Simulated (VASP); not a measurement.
Runs of VASP 6.6.1 on Cu. The structure is that of space group Cmcm (No. 63), or close to it. The cells are those of the table. 

```tsv
cell	further INCAR settings	gap on the mesh (eV)	pressure (GPa)	largest force (eV/Å)
a = 4.597, b = 4.597, c = 2.468 Å, angles 90.0, 90.0, 145.9°, 2 atoms	ALGO = Fast; EDIFF = 1e-06; NBANDS = 18	none	(b)	0.19
a = 4.183, b = 4.183, c = 2.468 Å, angles 90.0, 90.0, 142.4°, 2 atoms	ALGO = Fast; EDIFF = 1e-06; NBANDS = 18	none	-8.7	0.38
a = 4.389, b = 4.389, c = 2.468 Å, angles 90.0, 90.0, 144.2°, 2 atoms	ALGO = Fast; EDIFF = 1e-07; NBANDS = 18	none	(a)	0.24
a = 4.560, b = 4.560, c = 2.468 Å, angles 90.0, 90.0, 149.1°, 2 atoms	ALGO = Fast; EDIFF = 1e-07; NBANDS = 18	none	-10.7	0.01
a = 4.369, b = 4.369, c = 2.468 Å, angles 90.0, 90.0, 145.9°, 2 atoms	ALGO = Fast; EDIFF = 1e-06; NBANDS = 18	none	-11.1	0.12
a = 4.578, b = 4.578, c = 2.468 Å, angles 90.0, 90.0, 147.5°, 2 atoms	ALGO = Fast; EDIFF = 1e-06; NBANDS = 18	none	-15.0	0.11
```

Alike in all rows: task single point; level PBEsol; potentials or basis VASP PAW PBE potentials, release 64 (Cu); no spin polarisation; k mesh 20 × 20 × 18; cutoff (eV) 520; smearing gaussian 0.15 eV.

Q: Fill in the values left out.

A: (a) -13.8; (b) -16.8.

Caveats: the PAW data sets were made with another functional, which shifts forces and pressure a little; the stress differs along the axes, from -21 to -9 GPa (at least some runs); the stress differs along the axes, from -18 to -3 GPa (at least some runs); the stress differs along the axes, from -20 to -7 GPa (at least some runs); the stress differs along the axes, from -19 to -5 GPa (at least some runs); the stress differs along the axes, from -14 to -6 GPa (at least some runs); the stress differs along the axes, from -20 to -9 GPa (at least some runs).

A gap of «none» marks levels without a gap at the run's occupations.

Timing: 6 timed runs behind this (PBEsol single point; inputs of 2 atoms) needed 9.2 to 22 min of wall time each (median 16 min), on one MPI rank of AMD EPYC 7R13 or Intel Xeon Platinum 8175M (Skylake/Cascade Lake). Launch command: `mpirun -np 1 vasp_std > vasp.out`. The hosts were shared with other jobs.
